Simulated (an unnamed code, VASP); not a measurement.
## KF in VASP and in the unnamed code

```
K F
1.0
     0.00000    2.65896    2.65896
     2.65896    0.00000    2.65896
     2.65896    2.65896    0.00000
K F
1 1
Direct
  0.00000 0.00000 0.00000
  0.50000 0.50000 0.50000
```

Alike in both runs: task single point; functional PBE-based screened hybrid with a share of 0.75 of exact exchange and HFSCREEN = 0.5; k mesh 4 × 4 × 4; no spin polarisation.

```csv
,VASP,unnamed code
version,VASP 6.6.1,unnamed code
potentials or method,"VASP PAW PBE potentials, release 64 (K_sv, F)",plane waves
plane-wave cutoff (eV),520,420
occupations,"gaussian, width 0.01 eV",fixed
valence electrons in the cell,16,16
```

```tsv
	VASP	unnamed code	unnamed code less VASP
gap on the k mesh at the Fermi level (eV)	10.15	10.18	+0.035
pressure (GPa)	-0.7	-0.8	-0.12
```

VASP's potentials were made for PBE, not for PBE-based screened hybrid. The unnamed code's warnings: stress exchange threshold loose, stress scf threshold loose.

The k mesh is coarse, so the values compare programs but aren't converged.

How long it took:

|  | VASP | unnamed code |
| --- | --- | --- |
| wall time | not given | 3.7 s |
| run on | 1 core | 4 threads |
| processor | Intel Xeon Platinum 8375C (Ice Lake) | not recorded |
| launch command | `mpirun -np 1 vasp_std > vasp.out` | `dft run input.yaml --threads 4 --pin off --max-ram 3686MiB --backend cpu --events-out ev --progress --plain --runs-dir out` |

Each run was timed once on a host shared with other jobs, which can slow it. A time includes anything else that the run computed. The unnamed code was a development build. These times show the scale of the cost.
